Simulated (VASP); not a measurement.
# LiBe (Pm-3m) in VASP: notebook

The runs below take LiBe through single point, with LDA, RPBE.

Program: VASP 6.6.1. These are calculated values, not measurements. Logs are shortened: lines on timing, memory, paths and dates and some standing lists are left out, and cuts for length are marked.

## (1) The cell of the first run

Symmetry: Pm-3m, No. 221, cubic system. The conventional cell has a = 2.811 Å, b = 2.811 Å, c = 2.811 Å, α = 90.00°, β = 90.00°, γ = 90.00°. Within 3.2 Å of Li (site symmetry m-3m) lie 8 Be at 2.43 Å and 6 Li at 2.81 Å. Be (site symmetry m-3m) has 8 Li at 2.43 Å and 6 Be at 2.81 Å within 3.2 Å.

## (2) Single point, LDA

Contents of INCAR:

```
ALGO = Normal
EDIFF = 1E-6
ENCUT = 750
GGA_COMPAT = False
ISIF = 2
ISMEAR = -1
LASPH = True
LCHARG = False
LREAL = False
LWAVE = False
NBANDS = 10
NELM = 120
PREC = Accurate
SIGMA = 0.1
```

Contents of KPOINTS:

```
k-points
0
Gamma
  9 9 9
```

Contents of POSCAR:

```
LiBe
1.0
    2.8111530000      0.0000000000      0.0000000000
    0.0000000000      2.8111530000      0.0000000000
    0.0000000000      0.0000000000      2.8111530000
Li Be
1 1
Direct
    0.0000000000      0.0000000000      0.0000000000
    0.5000000000      0.5000000000      0.5000000000
```

Potentials or basis: VASP PAW LDA potentials, release 64 (Li_sv, Be).

The run is started by

```bash
cat potpaw_LDA.64/Li_sv/POTCAR potpaw_LDA.64/Be/POTCAR > POTCAR
mpirun -np 1 vasp_std > vasp.out
```

OUTCAR:

```text
EDIFF = 1E-6
   ENCUT = 750
   ISIF = 2
   ISMEAR = -1
   LASPH = True
   LREAL = False
   NELM = 120
   PREC = Accurate

 ion  position               nearest neighbor table
   1  0.000  0.000  0.000-   2 2.43   2 2.43   2 2.43   2 2.43   2 2.43   2 2.43   2 2.43   2 2.43

   2  0.500  0.500  0.500-   1 2.43   1 2.43   1 2.43   1 2.43   1 2.43   1 2.43   1 2.43   1 2.43

  LATTYP: Found a simple cubic cell.
 ALAT       =     2.8111530000

  Lattice vectors:

 A1 = (   2.8111530000,   0.0000000000,   0.0000000000)
 A2 = (   0.0000000000,   2.8111530000,   0.0000000000)
 A3 = (   0.0000000000,   0.0000000000,   2.8111530000)

Analysis of symmetry for initial positions (statically):
=====================================================================
 Subroutine PRICEL returns:
 Original cell was already a primitive cell.

 Routine SETGRP: Setting up the symmetry group for a
 simple cubic supercell.

 Subroutine GETGRP returns: Found 48 space group operations
 (whereof 48 operations were pure point group operations)
 out of a pool of 48 trial point group operations.

The static configuration has the point symmetry O_h .

Analysis of symmetry for dynamics (positions and initial velocities):
=====================================================================
 Subroutine PRICEL returns:
 Original cell was already a primitive cell.

 Routine SETGRP: Setting up the symmetry group for a
 simple cubic supercell.

 Subroutine GETGRP returns: Found 48 space group operations
 (whereof 48 operations were pure point group operations)
 out of a pool of 48 trial point group operations.

The dynamic configuration has the point symmetry O_h .

 Subroutine INISYM returns: Found 48 space group operations
 (whereof 48 operations are pure point group operations),
 and found     1 'primitive' translations

----------------------------------------------------------------------------------------

                                     Primitive cell

  volume of cell :      22.2154

  direct lattice vectors                    reciprocal lattice vectors
     2.811153000  0.000000000  0.000000000     0.355725925  0.000000000  0.000000000
     0.000000000  2.811153000  0.000000000     0.000000000  0.355725925  0.000000000
     0.000000000  0.000000000  2.811153000     0.000000000  0.000000000  0.355725925

  length of vectors
     2.811153000  2.811153000  2.811153000     0.355725925  0.355725925  0.355725925

  position of ions in fractional coordinates (direct lattice)
     0.000000000  0.000000000  0.000000000
     0.500000000  0.500000000  0.500000000
[... 79 lines left out ...]
   EDIFFG = 0.1E-04   stopping-criterion for IOM
   NSW    =      0    number of steps for IOM
   IBRION =     -1    ionic relax: 0-MD 1-quasi-New 2-CG
   NFREE  =      0    steps in history (QN), initial steepest desc. (CG)
   ISIF   =      2    stress and relaxation
   ISYM   =      2    0-nonsym 1-usesym 2-fastsym
   POTIM  = 0.5000    time-step for ionic-motion
   TEBEG  =    0.0;   TEEND  =   0.0 temperature during run
   PSTRESS=    0.0 pullay stress
   NELECT =       5.0000    total number of electrons
   NUPDOWN=      -1.0000    fix difference up-down
   EMIN   =  10.00;   EMAX   =-10.00  energy-range for DOS
   EFERMI =   0.00;   METHOD = LEGACY
   ISMEAR =    -1;   SIGMA  =   0.10  broadening in eV -4-tet -1-fermi 0-gaus
   EFERMI_NEDOS =   21; number of points for ismear=-14 and -15
   IALGO  =     38    algorithm
   IMIX   =      4    mixing-type and parameters
     AMIX     =   0.40;   BMIX     =  1.00
     AMIX_MAG =   1.60;   BMIX_MAG =  1.00
  volume/ion in A,a.u.               =      11.11        74.96
  Fermi-wavevector in a.u.,A,eV,Ry     =   0.995819  1.881825 13.492288  0.991655
  Thomas-Fermi vector in A             =   2.127865
   LORBIT       =      0    0 simple, 1 ext, 2 COOP (PROOUT), +10 PAW based schemes
   GGA     = CA    functional components
   LHFCALC =     F    Hartree Fock is set to
   AEXX    =    0.0000 exact exchange contribution
   IVDW    =     0    specifies the selected vdW correction
   LEPSILON=     F    determine dielectric tensor
   LRPA    =     F    only Hartree local field effects (RPA)
 non-spin polarized calculation
  energy-cutoff  :      750.00
  volume of cell :       22.22
 maximum number of plane-waves:      1046
 NGX is ok and might be reduce to    28

 number of electron       5.0000002 magnetization

 Free energy of the ion-electron system (eV)
  ---------------------------------------------------
  ext. energy  EPLUGINS =         0.00000000
  ---------------------------------------------------
  free energy    TOTEN  =        -5.53024890 eV

  energy without entropy =       -5.49858315  energy(sigma->0) =       -5.51441602

 E-fermi :   2.8494     XC(G=0):  -9.2467

 val. band max:        2.7470132401   @ k =   0.3333   0.1111   0.0000
 cond. band min:       2.8633282105   @ k =   0.3333   0.1111   0.1111
 fundamental gap:      0.1163149704
 Fermi energy:         2.8494041423

 k-point     1 :       0.0000    0.0000    0.0000
  band No.  band energies     occupation
      1     -40.9630      2.00000
      2      -3.5848      2.00000
      3       8.8765      0.00000
      4       8.8765      0.00000
      5       8.8765      0.00000
      6      13.6231      0.00000
      7      13.6231      0.00000
      8      21.4342      0.00000
      9      22.1924      0.00000
     10      22.1924      0.00000
[... 287 lines left out ...]
 k-point    24 :       0.4444    0.3333    0.1111
  band No.  band energies     occupation
      1     -40.9245      2.00000
      2       0.4156      2.00000
      3       1.9159      1.99982
      4       6.1210      0.00000
      5      10.0709      0.00000
      6      11.9461      0.00000
      7      16.0862      0.00000
      8      17.3237      0.00000
      9      19.2124      0.00000
     10      24.0548      0.00000

 [... further k-points ...]
[... 5 lines left out ...]
  --------------------------------------------------------------------------------------
  -------------------------------------------------------------------------------------
  Total       -0.3811072     -0.3811072     -0.3811072      0.0000000      0.0000000     -0.0000000
  in kB      -27.4855404    -27.4855404    -27.4855404      0.0000000      0.0000000     -0.0000000
  external PRESSURE =     -27.4855404 kB  Pullay stress =       0.0000000 kB

 VOLUME and BASIS-vectors are now :
 -----------------------------------------------------------------------------
  energy-cutoff  :      750.00
  volume of cell :       22.22
      direct lattice vectors                 reciprocal lattice vectors
     2.811153000  0.000000000  0.000000000     0.355725925  0.000000000  0.000000000
     0.000000000  2.811153000  0.000000000     0.000000000  0.355725925  0.000000000
     0.000000000  0.000000000  2.811153000     0.000000000  0.000000000  0.355725925

 POSITION                                       TOTAL-FORCE (eV/Angst)
 -----------------------------------------------------------------------------------
      0.00000      0.00000      0.00000         0.000000      0.000000      0.000000
      1.40558      1.40558      1.40558         0.000000      0.000000      0.000000
 -----------------------------------------------------------------------------------
    total drift:                               -0.000000     -0.000000     -0.000000

  FREE ENERGIE OF THE ION-ELECTRON SYSTEM (eV)
  ---------------------------------------------------
  free  energy   TOTEN  =        -5.5302488975 eV

  energy  without entropy=       -5.4985831509  energy(sigma->0) =       -5.51441602
```

It took 7.9 s on 1 thread of Intel Xeon (Emerald Rapids), shared host; peak memory 0.14 GiB.

Results:

```
Free energy            : -5.5302 eV
Pressure               : -2.7 GPa
Band gap on the k mesh : zero (an odd number of electrons rules out a gap without spin polarisation)
```

## (3) Single point, RPBE

Contents of INCAR:

```
PREC = Accurate
ENCUT = 750
EDIFF = 1E-6
ISMEAR = -1
SIGMA = 0.1
LREAL = False
LASPH = True
NELM = 120
ALGO = Normal
ISIF = 2
LWAVE = False
LCHARG = False
GGA = RP
NBANDS = 10
GGA_COMPAT = False
```

Contents of KPOINTS:

```
regular mesh
0
Gamma
  9 9 9
```

POSCAR is that of step 2.

Potentials or basis: VASP PAW PBE potentials, release 64 (Li_sv, Be).

The run is started by

```bash
cat potpaw_PBE.64/Li_sv/POTCAR potpaw_PBE.64/Be/POTCAR > POTCAR
mpirun -np 1 vasp_std > vasp.out
```

OUTCAR:

```text
PREC = Accurate
   ENCUT = 750
   EDIFF = 1E-6
   ISMEAR = -1
   LREAL = False
   LASPH = True
   NELM = 120
   ISIF = 2
   GGA = RP

 ion  position               nearest neighbor table
   1  0.000  0.000  0.000-   2 2.43   2 2.43   2 2.43   2 2.43   2 2.43   2 2.43   2 2.43   2 2.43

   2  0.500  0.500  0.500-   1 2.43   1 2.43   1 2.43   1 2.43   1 2.43   1 2.43   1 2.43   1 2.43

  LATTYP: Found a simple cubic cell.
 ALAT       =     2.8111530000

  Lattice vectors:

 A1 = (   2.8111530000,   0.0000000000,   0.0000000000)
 A2 = (   0.0000000000,   2.8111530000,   0.0000000000)
 A3 = (   0.0000000000,   0.0000000000,   2.8111530000)

Analysis of symmetry for initial positions (statically):
=====================================================================
 Subroutine PRICEL returns:
 Original cell was already a primitive cell.

 Routine SETGRP: Setting up the symmetry group for a
 simple cubic supercell.

 Subroutine GETGRP returns: Found 48 space group operations
 (whereof 48 operations were pure point group operations)
 out of a pool of 48 trial point group operations.

The static configuration has the point symmetry O_h .

Analysis of symmetry for dynamics (positions and initial velocities):
=====================================================================
 Subroutine PRICEL returns:
 Original cell was already a primitive cell.

 Routine SETGRP: Setting up the symmetry group for a
 simple cubic supercell.

 Subroutine GETGRP returns: Found 48 space group operations
 (whereof 48 operations were pure point group operations)
 out of a pool of 48 trial point group operations.

The dynamic configuration has the point symmetry O_h .

 Subroutine INISYM returns: Found 48 space group operations
 (whereof 48 operations are pure point group operations),
 and found     1 'primitive' translations

[... 114 lines left out ...]
     AMIX_MAG =   1.60;   BMIX_MAG =  1.00
  volume/ion in A,a.u.               =      11.11        74.96
  Fermi-wavevector in a.u.,A,eV,Ry     =   0.995819  1.881825 13.492288  0.991655
  Thomas-Fermi vector in A             =   2.127865
   LORBIT       =      0    0 simple, 1 ext, 2 COOP (PROOUT), +10 PAW based schemes
   GGA     = RP    functional components
   LHFCALC =     F    Hartree Fock is set to
   AEXX    =    0.0000 exact exchange contribution
   IVDW    =     0    specifies the selected vdW correction
   LEPSILON=     F    determine dielectric tensor
   LRPA    =     F    only Hartree local field effects (RPA)
 non-spin polarized calculation
  energy-cutoff  :      750.00
  volume of cell :       22.22
 maximum number of plane-waves:      1046
 NGX is ok and might be reduce to    28

 number of electron       5.0000002 magnetization

 Free energy of the ion-electron system (eV)
  ---------------------------------------------------
  ext. energy  EPLUGINS =         0.00000000
  ---------------------------------------------------
  free energy    TOTEN  =        -4.57399346 eV

  energy without entropy =       -4.54262572  energy(sigma->0) =       -4.55830959

 E-fermi :   3.0493     XC(G=0):  -9.1147

 val. band max:        3.0480087207   @ k =   0.3333   0.1111   0.1111
 cond. band min:       3.0810385773   @ k =   0.4444   0.4444   0.3333
 fundamental gap:      0.0330298566
 Fermi energy:         3.0492963993

 k-point     1 :       0.0000    0.0000    0.0000
  band No.  band energies     occupation
      1     -41.8532      2.00000
      2      -3.5571      2.00000
      3       9.2513      0.00000
      4       9.2513      0.00000
      5       9.2513      0.00000
      6      13.6363      0.00000
      7      13.6363      0.00000
      8      21.7906      0.00000
      9      23.0891      0.00000
     10      23.0891      0.00000
[... 287 lines left out ...]
 k-point    24 :       0.4444    0.3333    0.1111
  band No.  band energies     occupation
      1     -41.8198      2.00000
      2       0.5586      2.00000
      3       2.1112      1.99983
      4       6.2875      0.00000
      5      10.2686      0.00000
      6      12.3107      0.00000
      7      16.4402      0.00000
      8      17.7803      0.00000
      9      19.9206      0.00000
     10      24.1843      0.00000

 [... further k-points ...]
[... 5 lines left out ...]
  --------------------------------------------------------------------------------------
  -------------------------------------------------------------------------------------
  Total        0.2888624      0.2888624      0.2888624     -0.0000000     -0.0000000      0.0000000
  in kB       20.8328216     20.8328216     20.8328216     -0.0000000     -0.0000000      0.0000000
  external PRESSURE =      20.8328216 kB  Pullay stress =       0.0000000 kB

 VOLUME and BASIS-vectors are now :
 -----------------------------------------------------------------------------
  energy-cutoff  :      750.00
  volume of cell :       22.22
      direct lattice vectors                 reciprocal lattice vectors
     2.811153000  0.000000000  0.000000000     0.355725925  0.000000000  0.000000000
     0.000000000  2.811153000  0.000000000     0.000000000  0.355725925  0.000000000
     0.000000000  0.000000000  2.811153000     0.000000000  0.000000000  0.355725925

 POSITION                                       TOTAL-FORCE (eV/Angst)
 -----------------------------------------------------------------------------------
      0.00000      0.00000      0.00000         0.000000      0.000000      0.000000
      1.40558      1.40558      1.40558         0.000000      0.000000      0.000000
 -----------------------------------------------------------------------------------
    total drift:                               -0.000000     -0.000000     -0.000000

  FREE ENERGIE OF THE ION-ELECTRON SYSTEM (eV)
  ---------------------------------------------------
  free  energy   TOTEN  =        -4.5739934554 eV

  energy  without entropy=       -4.5426257228  energy(sigma->0) =       -4.55830959
```

OSZICAR:

```text
N       E                     dE             d eps       ncg     rms          rms(c)
DAV:   1     0.432089442616E+01    0.43209E+01   -0.19824E+03   700   0.524E+02
DAV:   2    -0.418042675448E+01   -0.85013E+01   -0.80808E+01   950   0.858E+01
DAV:   3    -0.457456354637E+01   -0.39414E+00   -0.39158E+00   940   0.121E+01
DAV:   4    -0.458102755642E+01   -0.64640E-02   -0.64594E-02   964   0.176E+00
DAV:   5    -0.458117308548E+01   -0.14553E-03   -0.14548E-03   942   0.143E-01    0.633E-01
DAV:   6    -0.457548560124E+01    0.56875E-02   -0.15060E-03  1004   0.224E-01    0.401E-01
DAV:   7    -0.457408354201E+01    0.14021E-02   -0.45640E-03   818   0.422E-01    0.465E-02
DAV:   8    -0.457399414167E+01    0.89400E-04   -0.14469E-04   890   0.928E-02    0.114E-02
DAV:   9    -0.457399345545E+01    0.68622E-06   -0.64300E-06   832   0.196E-02
   1 F= -.45739935E+01 E0= -.45583096E+01  d E =-.313677E-01
```

stdout:

```text
POSCAR found type information on POSCAR LiBe
 POSCAR found :  2 types and       2 ions
 scaLAPACK will be used
 -----------------------------------------------------------------------------
|                                                                             |
|                                                                             |
|     You enforced a specific xc type in the INCAR file but a different       |
|     I HOPE YOU KNOW WHAT YOU ARE DOING!                                     |
|                                                                             |
 -----------------------------------------------------------------------------

 LDA part: xc-table for (Slater+PW92), standard interpolation
 POSCAR, INCAR and KPOINTS ok, starting setup
 FFT: planning ... GRIDC
 FFT: planning ... GRID_SOFT
 FFT: planning ... GRID
 WAVECAR not read
 entering main loop
```

It used 8.3 s of CPU time on 1 thread of Intel(R) Xeon(R) Processor (Emerald Rapids), on a shared host.

What came out:

- Free energy: -4.5740 eV
- Pressure: 2.1 GPa
- Band gap on the k mesh: zero (an odd number of electrons rules out a gap without spin polarisation)

Caveat: the PAW data sets were made with another functional, which shifts forces and pressure a little.

The gap in the log of VASP goes by the Fermi energy; the results here count the filled bands.